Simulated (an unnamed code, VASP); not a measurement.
## One calculation of TiO2, two programs

```
CELL_PARAMETERS angstrom
3.36712 -3.36712 0.00000
3.36712 3.36712 0.00000
0.00000 0.00000 5.20532
ATOMIC_POSITIONS crystal
Ti 0.00000 0.50000 0.50000
Ti 0.50000 0.00000 0.50000
Ti 0.00000 0.00000 0.00000
Ti 0.50000 0.50000 0.00000
O 0.75000 0.25000 0.66265
O 0.25000 0.75000 0.66265
O 0.75000 0.75000 0.83735
O 0.25000 0.25000 0.83735
O 0.25000 0.25000 0.33735
O 0.75000 0.75000 0.33735
O 0.25000 0.75000 0.16265
O 0.75000 0.25000 0.16265
```

Alike in both runs: functional r2SCAN; k mesh 6 × 6 × 6; occupations gaussian, width 0.02 eV; no spin polarisation.

The unnamed code relaxed the structure, and its values are those at the end. VASP's run is a single point on that final structure, the one shown.

|  | VASP | unnamed code |
| --- | --- | --- |
| version | VASP 6.6.1 | unnamed code |
| potentials or method | VASP PAW PBE potentials, release 64 (Ti_sv, O) | scalar-relativistic, plane waves, PAW |
| plane-wave cutoff (eV) | 520 | 500 |
| valence electrons in the cell | 96 | 96 |

The unnamed code gave:

| Quantity | Value |
| --- | --- |
| gap on the k mesh at the Fermi level (eV) | 2.94 |
| least direct gap on the mesh (eV) | 2.97 |
| pressure (GPa) | 0.0 |
| rms of the force components (eV/Å) | 0.000 |

Question: Estimate VASP's values.

Answer: gap on the k mesh at the Fermi level (eV): 2.95; least direct gap on the mesh (eV): 2.98; pressure (GPa): 1.5; rms of the force components (eV/Å): 0.046.

VASP's potentials were made for PBE, not for r2SCAN. With one functional, cell and mesh, what is left measures potentials, basis and numerics.

Time and hardware:

|  | unnamed code | VASP |
| --- | --- | --- |
| wall time | 32 s | not given |
| run on | 2 threads | 1 core |
| processor | Intel Xeon Platinum 8488C (Sapphire Rapids) | AMD EPYC 9R45 (Zen 5) |
| launch command | `dft run input.yaml --threads 2 --pin off --max-ram 5120MiB --backend cpu --events-out ev --progress --plain --runs-dir out` | `mpirun -np 1 vasp_std > vasp.out` |

Each run was timed once on a host shared with other jobs, which can slow it. The unnamed code's time covers its whole relaxation, of 2 steps. The unnamed code was a development build.
